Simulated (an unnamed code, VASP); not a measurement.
**SiBr5 in VASP and in the unnamed code**

INCAR

```
PREC = Accurate ; ENCUT = 600
EDIFF = 1E-7 ; ISMEAR = 0
SIGMA = 0.1 ; LREAL = False
LASPH = True ; NELM = 100
ALGO = Fast ; ISIF = 3
LWAVE = False ; LCHARG = False
GGA = PE ; IBRION = 2
NSW = 90 ; EDIFFG = -0.04
```

Contents of KPOINTS:

```
regular mesh
0
Gamma
  6 6 4
```

Contents of POSCAR:

```
SiBr5
1.0
    5.2598059318      0.0000000000      0.0000000000
   -2.6299029659      4.5551255559      0.0000000000
    0.0000000000      0.0000000000      7.1252191538
Si Br
1 5
Direct
    0.0000000000      0.0000000000      0.5000000000
    0.0000000000      0.6671439642      0.0000000000
    0.6671439642      0.0000000000      0.0000000000
    0.3328560358      0.3328560358      0.0000000000
    0.6666666667      0.3333333333      0.5000000000
    0.3333333333      0.6666666667      0.5000000000
```

Input for the unnamed code:

```yaml
crystal:
  lattice:
    - [5.2598059318, 0.0, 0.0]
    - [-2.6299029659, 4.5551255559, 0.0]
    - [0.0, 0.0, 7.1252191538]
  atoms:
    - { symbol: Si, position: [0.0, 0.0, 0.5] }
    - { symbol: Br, position: [0.0, 0.6671439642, 0.0] }
    - { symbol: Br, position: [0.6671439642, 0.0, 0.0] }
    - { symbol: Br, position: [0.3328560358, 0.3328560358, 0.0] }
    - { symbol: Br, position: [0.6666666667, 0.3333333333, 0.5] }
    - { symbol: Br, position: [0.3333333333, 0.6666666667, 0.5] }
basis:
  ecutwfc: 420
kpoints:
  mp_grid: { grid: [6, 6, 4] }
hamiltonian:
  xc: pbe
scf:
  occupations: { method: gaussian, width: 0.1 }
  lower_state_search: "off"
output:
  forces: true
  stress: true
  eigenvalues: true
relax:
  adjacent_minimum: "off"
  f_tol: 0.04
  max_steps: 70
  cell: { stress_tol: 0.4 }
```

Change from the starting cell: species swapped into the CaMg5 type (P-62m, No. 189).

Alike in both runs: task relaxation of cell and atoms; functional PBE; k mesh 6 × 6 × 4; occupations gaussian, width 0.1 eV; no spin polarisation.

|  | VASP | unnamed code |
| --- | --- | --- |
| version | VASP 6.6.1 | unnamed code |
| potentials or method | VASP PAW PBE potentials, release 64 (Si, Br) | scalar-relativistic, plane waves, PAW |
| plane-wave cutoff (eV) | 600 | 420 |
| valence electrons in the cell | 39 | 39 |

```tsv
	VASP	unnamed code	unnamed code less VASP
gap on the k mesh at the Fermi level, each at its own relaxed structure (eV)	none	none	-
relaxed volume (Å³/atom)	28.75	28.81	+0.060
relaxed length of the cell vector where the two differ most in proportion (Å)	5.250	5.260	+0.0091
```

A gap of «none» marks a metal or a gap that the smearing closes.

Cost of the runs:

- unnamed code: 79 s of wall time on 1 thread of an Intel Xeon at 2.5 GHz (Skylake/Cascade Lake), started by `dft run input.yaml --threads 1 --pin off --max-ram 2560MiB --backend cpu --events-out ev --progress --plain --runs-dir out`.

Each run was timed once on a host shared with other jobs, which can slow it. The unnamed code's time covers its whole relaxation, of 5 steps. The unnamed code was a development build.
